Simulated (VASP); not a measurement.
A run of VASP 6.6.1:

Contents of POSCAR:

```
InBAs2
1.0
    1.9197490163      1.1083676113      6.5148405765
   -1.9197490163      1.1083676113      6.5148405765
    0.0000000000     -2.2167352227      6.5148405765
B In As
1 1 2
Direct
    0.9973607709     -0.0026392291     -0.0026392291
    0.4969941670      0.4969941670      0.4969941670
    0.3630219061      0.3630219061      0.3630219061
    0.8926231560      0.8926231560      0.8926231560
```

Contents of INCAR.step1:

```
PREC = Accurate
ENCUT = 550
ISMEAR = -1
SIGMA = 0.02
LREAL = False
LASPH = True
NELM = 120
NBANDS = 21
GGA = PE
ALGO = Normal
EDIFF = 1E-5
LWAVE = True
LCHARG = False
GGA_COMPAT = False
```

INCAR.step2

```
PREC = Accurate
ENCUT = 550
EDIFF = 1E-6
ISMEAR = -1
SIGMA = 0.02
LREAL = False
LASPH = True
NELM = 120
ALGO = Normal
ISIF = 2
LWAVE = False
LCHARG = False
METAGGA = R2SCAN
LMIXTAU = True
NBANDS = 21
ISTART = 1
GGA_COMPAT = False
```

Contents of KPOINTS:

```
regular mesh
0
Gamma
  6 6 6
```

Potentials or basis: VASP PAW PBE potentials, release 64 (B, In_d, As).

Launch:

```sh
$ cat potpaw_PBE.64/B/POTCAR potpaw_PBE.64/In_d/POTCAR potpaw_PBE.64/As/POTCAR > POTCAR
$ cp INCAR.step1 INCAR
$ mpirun -np 1 vasp_std > vasp.out
$ cp INCAR.step2 INCAR
$ mpirun -np 1 vasp_std > vasp.out
```

Hardware: 1 thread of Intel Xeon 8481C (shared host).

Q: How long does it take, and how much memory?

A: It took 13 min on 1 thread of Intel Xeon 8481C (shared host), peak memory 0.47 GiB. Counts: k points 32.
